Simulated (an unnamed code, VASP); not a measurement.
**One calculation of CuCl, two programs**

File INCAR:

```
PREC     = Accurate       # precision mode
ENCUT    = 600            # plane-wave cutoff, eV
EDIFF    = 1E-6           # SCF threshold, eV
ISMEAR   = -1             # smearing method
SIGMA    = 0.05           # smearing width, eV
LREAL    = False          # projectors in reciprocal space
LASPH    = True           # aspherical terms in the spheres
NELM     = 120            # most SCF steps
ALGO     = Normal         # electronic algorithm
ISIF     = 2              # what is computed and relaxed
LWAVE    = False          # write WAVECAR
LCHARG   = False          # write CHGCAR
GGA      = PE             # functional
NBANDS   = 16             # bands
GGA_COMPAT= False
```

The input KPOINTS:

```
Automatic mesh
0
Gamma
  4 4 4
```

Contents of POSCAR:

```
CuCl
1.0
    0.0000000000      2.7100000000      2.7100000000
    2.7100000000      0.0000000000      2.7100000000
    2.7100000000      2.7100000000      0.0000000000
Cu Cl
1 1
Direct
    0.0063913314      0.0063913314      0.0063913314
    0.2500000000      0.2500000000      0.2500000000
```

Input for the unnamed code:

```yaml
crystal:
  lattice:
    - [0.0, 2.71, 2.71]
    - [2.71, 0.0, 2.71]
    - [2.71, 2.71, 0.0]
  atoms:
    - { symbol: Cu, position: [0.0063913314, 0.0063913314, 0.0063913314] }
    - { symbol: Cl, position: [0.25, 0.25, 0.25] }
kpoints:
  mp_grid: { grid: [4, 4, 4] }
hamiltonian:
  xc: pbe
  pseudopotentials:
    kind: paw
    paw:
      Cl: "pseudopotentials/pbe/paw/dft_paw_generated_hard_1/Cl.paw"
      Cu: "pseudopotentials/pbe/paw/dft_paw_generated_hard_1/Cu.paw"
scf:
  occupations: { method: fermi_dirac, width: 0.05 }
  convergence: { dr2_threshold: "1e-10 eV" }
output:
  forces: true
  stress: true
  eigenvalues: true
```

Alike in both runs: task single point; functional PBE; k mesh 4 × 4 × 4; occupations fermi-dirac, width 0.05 eV; no spin polarisation.

|  | VASP | unnamed code |
| --- | --- | --- |
| version | VASP 6.6.1 | unnamed-code development build |
| potentials or method | VASP PAW PBE potentials, release 64 (Cu, Cl) | plane waves, PAW datasets (generated hard set |
| plane-wave cutoff (eV) | 600 | 700 |
| valence electrons in the cell | 18 | 26 |

The unnamed code gave:

```
gap on the k mesh at the Fermi level (eV) : 0.52
least direct gap on the mesh (eV)         : 0.52
rms of the force components (eV/Å)        : 0.061
```

Task: Estimate VASP's values.

Result: gap on the k mesh at the Fermi level (eV): 0.52; least direct gap on the mesh (eV): 0.52; rms of the force components (eV/Å): 0.063.

Atom by atom the forces differ by 0.003 eV/Å (rms over components). The functional is the same, so the differences come from potentials, cutoffs and numerics. VASP's potentials hold 18 valence electrons a cell and the unnamed code's 26, so a difference there can come from the potentials and not from the codes. The unnamed code's warnings: cutoff auto derived.

The k mesh is coarse, so the values compare programs but aren't converged.

Wall times: unnamed code, 2.9 s on one thread (processor not recorded). Each time covers all that its run computed. The hosts were shared, so the times are rough.
